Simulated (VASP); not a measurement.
Set up this calculation in VASP 6.6.1, as the native input.

```
Task                   : single point
Functional             : r2SCAN
Dispersion             : D3(BJ)
Potentials or basis    : VASP PAW PBE potentials, release 64 (Nb_sv)
Cutoff                 : 520 eV
k mesh                 : 2 × 2 × 2
Occupations            : fermi-dirac, width 0.17 eV
Spin                   : no spin polarisation
Dipole correction      : no
Further INCAR settings : LREAL = Auto; ALGO = Normal; EDIFF = 1e-07; NBANDS = 118
```

Crystal: Nb.

```
CELL_PARAMETERS angstrom
6.91475 0.00000 0.00000
0.00000 6.91475 0.00000
0.00000 0.00000 6.91475
ATOMIC_POSITIONS crystal
Nb 0.95575 0.01652 0.04434
Nb 0.50893 0.95771 0.96736
Nb 0.99863 0.45886 0.99772
Nb 0.01053 0.97569 0.48867
Nb 0.22788 0.22721 0.24002
Nb 0.51818 0.47740 0.95725
Nb 0.49859 0.00217 0.50531
Nb 0.71230 0.26572 0.18931
Nb 0.99754 0.46722 0.53779
Nb 0.19526 0.73345 0.29219
Nb 0.28099 0.26590 0.71184
Nb 0.55914 0.54606 0.48206
Nb 0.74815 0.76081 0.28679
Nb 0.74927 0.24712 0.73424
Nb 0.26185 0.74507 0.73497
Nb 0.76619 0.77881 0.75436
```

The input as run:

POSCAR

```
Nb
1.0
    6.9147510000      0.0000000000      0.0000000000
    0.0000000000      6.9147510000      0.0000000000
    0.0000000000      0.0000000000      6.9147510000
Nb
16
Direct
   -0.0442532204      0.0165154175      0.0443399914
    0.5089264964     -0.0422864106     -0.0326403655
   -0.0013738745      0.4588596176     -0.0022849702
    0.0105282171     -0.0243103475      0.4886654632
    0.2278751614      0.2272099169      0.2400231042
    0.5181820719      0.4773996923     -0.0427491894
    0.4985862832      0.0021692755      0.5053110372
    0.7123033064      0.2657217881      0.1893054428
   -0.0024585122      0.4672185593      0.5377923225
    0.1952637195      0.7334465117      0.2921869493
    0.2809934877      0.2658953301      0.7118405276
    0.5591379935      0.5460644931      0.4820564038
    0.7481541996      0.7608083068      0.2867926842
    0.7492677611      0.2471238661      0.7342419127
    0.2618460159      0.7450738284      0.7349650045
    0.7661881100      0.7788132935      0.7543583276
```

INCAR.step1

```
  ALGO = Normal
  EDIFF = 1E-4
  ENCUT = 520
  GGA = PE
  ISMEAR = -1
  LASPH = T
  LCHARG = F
  LREAL = Auto
  LWAVE = T
  NBANDS = 118
  NELM = 80
  PREC = Accurate
  SIGMA = 0.17
```

INCAR.step2

```
  ALGO = Normal
  EDIFF = 1E-7
  ENCUT = 520
  ISIF = 2
  ISMEAR = -1
  ISTART = 1
  IVDW = 12
  LASPH = T
  LCHARG = F
  LMIXTAU = T
  LREAL = Auto
  LWAVE = F
  METAGGA = R2SCAN
  NBANDS = 118
  NELM = 80
  PREC = Accurate
  SIGMA = 0.17
  VDW_A1 = 0.49484001
  VDW_A2 = 5.73083694
  VDW_S6 = 1.0
  VDW_S8 = 0.78981345
```

KPOINTS

```
k-points
0
Gamma
  2 2 2
```

Potentials or basis: VASP PAW PBE potentials, release 64 (Nb_sv).

Launch:

```bash
$ cat potpaw_PBE.64/Nb_sv/POTCAR > POTCAR
$ cp INCAR.step1 INCAR
$ mpirun -np 1 vasp_std > vasp.out
$ cp INCAR.step2 INCAR
$ mpirun -np 1 vasp_std > vasp.out
```

It gave:

The pressure is -13.2 GPa, the largest force is 3.409 eV/Å and the band gap on the k mesh is zero (bands 104 and 105 overlap by 0.83 eV). The dispersion energy per atom is -0.303 eV.

Caveat: the k points lie up to 0.45 Å⁻¹ apart, too coarse for converged energies and pressures of a metal; the PAW data sets were made with another functional, which shifts forces and pressure a little.

Run time: 76 min on 1 thread of Intel Xeon 8259CL (shared host), peak memory 0.55 GiB.
